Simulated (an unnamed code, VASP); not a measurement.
## Two plane-wave programs on GaN

The input INCAR:

```
PREC = Accurate
ENCUT = 520
EDIFF = 1E-6
ISMEAR = 0
SIGMA = 0.05
LREAL = F
LASPH = T
NELM = 80
ALGO = Normal
ISIF = 2
LWAVE = F
LCHARG = T
LELF = T
LVHAR = T
NBANDS = 46
```

Contents of KPOINTS:

```
Automatic mesh
0
Gamma
  8 6 6
```

Contents of POSCAR:

```
GaN
1.0
   -3.1515767111      0.0000000000      0.0000000000
    0.0000000000      0.0000000000     -5.1382481593
    0.0000000000     -5.4586909876      0.0000000000
Ga N
4 4
Direct
    0.5000000000      0.0063240995      0.1718824652
    0.0000000000      0.0021942286      0.6614446786
    0.0000000000      0.5021942286      0.3385553214
    0.5000000000      0.5063240995      0.8281175348
    0.5000000000      0.6056302112      0.1674026811
    0.0000000000      0.6075466735      0.6658925871
    0.0000000000      0.1075466735      0.3341074129
    0.5000000000      0.1056302112      0.8325973189
```

Input for the unnamed code:

```yaml
crystal:
  lattice:
    - [-3.1515767111, 0.0, 0.0]
    - [0.0, 0.0, -5.1382481593]
    - [0.0, -5.4586909876, 0.0]
  atoms:
    - { symbol: Ga, position: [0.5, 0.0063240995, 0.1718824652] }
    - { symbol: Ga, position: [0.0, 0.0021942286, 0.6614446786] }
    - { symbol: Ga, position: [0.0, 0.5021942286, 0.3385553214] }
    - { symbol: Ga, position: [0.5, 0.5063240995, 0.8281175348] }
    - { symbol: "N", position: [0.5, 0.6056302112, 0.1674026811] }
    - { symbol: "N", position: [0.0, 0.6075466735, 0.6658925871] }
    - { symbol: "N", position: [0.0, 0.1075466735, 0.3341074129] }
    - { symbol: "N", position: [0.5, 0.1056302112, 0.8325973189] }
basis:
  ecutwfc: 520.0
kpoints:
  mp_grid: { grid: [8, 6, 6] }
hamiltonian:
  xc: lda
  pseudopotentials: { kind: paw, paw: { folder: soft_1 } }
scf:
  occupations: { method: gaussian, width: 0.05 }
output:
  forces: true
  stress: true
  eigenvalues: true
```

Change from the starting cell: mode 11 frozen in at -0.030 Å and mode 13 at +0.091 Å (largest displacements).

Alike in both runs: task single point; functional LDA; k mesh 8 × 6 × 6; occupations gaussian, width 0.05 eV; no spin polarisation.

```csv
,VASP,unnamed code
version,VASP 6.6.1,unnamed code
potentials or method,"VASP PAW LDA potentials, release 64 (Ga_d, N), cutoff 520 eV","scalar-relativistic, plane waves, PAW"
valence electrons in the cell,72,72
```

The unnamed code gave:

* gap on the k mesh at the Fermi level (eV): 2.02
* least direct gap on the mesh (eV): 2.02
* pressure (GPa): 1.4
* traceless stress, the component that is largest in VASP (GPa): -6.72
* rms of the force components (eV/Å): 0.679

Task: What did VASP give for the same quantities?

Result: gap on the k mesh at the Fermi level (eV): 2.03; least direct gap on the mesh (eV): 2.03; pressure (GPa): 2.6; traceless stress, the component that is largest in VASP (GPa): -7.08; rms of the force components (eV/Å): 0.692.

LDA's correlation is that of Perdew and Zunger in VASP and of Perdew and Wang (1992) in the unnamed code. Atom by atom the forces differ by 0.013 eV/Å (rms over components).

Run times:

- unnamed code: 13 s of wall time on 4 threads of an Arm Neoverse V1, started by `dft run input.yaml --threads 4 --pin off --max-ram 8192MiB --backend cpu --events-out ev --progress --plain --runs-dir out`.

Each time is that of a single run on a host shared with other jobs, which can slow it. A run may also have computed things that aren't shown. The unnamed code was a development build.
